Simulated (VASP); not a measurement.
A run of VASP 6.6.1 is set up as follows.

The input INCAR:

```
PREC = Accurate ; ENCUT = 500
EDIFF = 1E-6 ; ISMEAR = 0
SIGMA = 0.15 ; LREAL = False
LASPH = True ; NELM = 120
ALGO = Normal ; ISIF = 2
LWAVE = False ; LCHARG = False
GGA = PE ; NBANDS = 26
GGA_COMPAT = False
```

Contents of KPOINTS:

```
regular mesh
0
Gamma
  3 3 4
```

Contents of POSCAR:

```
In2SiS
1.0
    4.9812046427      0.0000000000      0.0000000000
    0.0000000000      4.9812046427      0.0000000000
    0.0000000000      0.0000000000      3.4752566386
In Si S
2 1 1
Direct
    0.0000000000      0.5000000000      0.5000000000
    0.5000000000      0.0000000000      0.5000000000
    0.0000000000      0.0000000000      0.0000000000
    0.5000000000      0.5000000000      0.0000000000
```

Potentials or basis: VASP PAW PBE potentials, release 64 (In_d, Si, S).

Run with:

```console
$ cat potpaw_PBE.64/In_d/POTCAR potpaw_PBE.64/Si/POTCAR potpaw_PBE.64/S/POTCAR > POTCAR
$ mpirun -np 1 vasp_std > vasp.out
```

(1) Estimate the band gap on the k mesh.

(2) What does it give for the pressure?

Results:

(1) zero (bands 18 and 19 overlap by 2.32 eV).

(2) -0.2 GPa.

Caveat: the k points lie up to 0.45 Å⁻¹ apart, too coarse for converged energies and pressures of a metal; spin-orbit coupling is left out, which moves the levels of the heavy elements.

The PBE single point behind this (4 atoms in its input) needed 15 s on one MPI rank of Intel Xeon 8259CL. The host was shared with other jobs.
